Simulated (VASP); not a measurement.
Wanted: the native input for a VASP 6.6.1 run.

```yaml
Task: relaxation of cell and atoms
Functional: PBE
Potentials_or_basis: VASP PAW PBE potentials, release 64 (Pd)
Cutoff: 500 eV
k_mesh: 8 × 8 × 8
Occupations: gaussian, width 0.1 eV
Spin: no spin polarisation
Dipole_correction: no
Further_INCAR_settings: ALGO = Normal; EDIFF = 1e-07; IBRION = 2; EDIFFG = -0.05; NSW = 100; ISIF = 3
```

The structure of Pd lies in POSCAR:

```
Pd
1.0
    0.0000000000      1.9400000000      1.9400000000
    1.9400000000      0.0000000000      1.9400000000
    1.9400000000      1.9400000000      0.0000000000
Pd
1
Direct
    0.0000000000      0.0000000000      0.0000000000
```

One way to write it, as run:

INCAR

```
ALGO = Normal ; EDIFF = 1E-7
EDIFFG = -0.05 ; ENCUT = 500
GGA = PE ; GGA_COMPAT = F
IBRION = 2 ; ISIF = 3
ISMEAR = 0 ; LASPH = T
LCHARG = F ; LREAL = F
LWAVE = F ; NELM = 120
NELMIN = 4 ; NSW = 100
PREC = Accurate ; SIGMA = 0.1
```

KPOINTS

```
k-points
0
Gamma
  8 8 8
```

Potentials or basis: VASP PAW PBE potentials, release 64 (Pd).

Run with:

```console
$ cat potpaw_PBE.64/Pd/POTCAR > POTCAR
$ mpirun -np 1 vasp_std > vasp.out
```

Results of the run:

| Item | Value |
| --- | --- |
| Relaxed volume | 15.39 Å³/atom |
| Relaxed cell | a = 2.792 Å, b = 2.792 Å, c = 2.792 Å, α = 60.00°, β = 60.00°, γ = 60.00° |
| Space group after relaxing (to 0.1 Å) | Fm-3m (No. 225) |
| Energy gained by relaxing | 22.3 meV/atom |
| Ionic steps | 3 |
| Pressure after relaxing | -0.2 GPa |
| Band gap on the k mesh | zero (bands 5 and 6 overlap by 1.49 eV) |

It took 10 s on 1 thread of Intel Xeon 8481C, on a shared host, peak memory 0.13 GiB.
